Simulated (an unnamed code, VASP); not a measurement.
## One calculation of GaSb, two programs

```xyz
2
Lattice="0.0000 3.0590 3.0590 3.0590 0.0000 3.0590 3.0590 3.0590 0.0000" Properties=species:S:1:pos:R:3 pbc="T T T"
Sb    4.5885    4.5885    4.5885
Ga    0.0000    0.0000    0.0000
```

Alike in both runs: functional r2SCAN0; k mesh 4 × 4 × 4; occupations fermi-dirac, width 0.05 eV; no spin polarisation.

|  | VASP | unnamed code |
| --- | --- | --- |
| version | VASP 6.6.1 | unnamed code |
| potentials or method | VASP PAW PBE potentials, release 64 (Sb, Ga_d) | unnamed-code PAW |
| plane-wave cutoff (eV) | 520 | 500 |
| valence electrons in the cell | 18 | 28 |
| task | single point | band structure |

|  | VASP | unnamed code | unnamed code less VASP |
| --- | --- | --- | --- |
| gap on the k mesh at the Fermi level (eV) | 1.81 | 1.73 | -0.080 |
| least direct gap on the mesh (eV) | 1.81 | 1.73 | -0.080 |
| pressure (GPa) | -1.1 | -0.5 | +0.64 |

VASP's potentials were made for PBE, not for r2SCAN0. VASP's potentials hold 18 valence electrons a cell and the unnamed code's 28, so a difference there can come from the potentials and not from the codes.

The k mesh is coarse, so the values compare programs but aren't converged. Neither program's run includes spin-orbit coupling.

Time and hardware:

|  | VASP | unnamed code |
| --- | --- | --- |
| wall time | not given | 124 s |
| run on | 1 core | 2 threads |
| processor | AMD EPYC 9R45 (Zen 5) | Intel Xeon at 2.6 GHz (Ice Lake) |
| launch command | `mpirun -np 1 vasp_std > vasp.out` | `dft run input.yaml --threads 2 --pin off --max-ram 5632MiB --backend cpu --events-out ev --progress --plain --runs-dir out` |

Each time is that of a single run on a shared host, so it is rough. A run may also have computed things that aren't shown. The unnamed code was a development build.
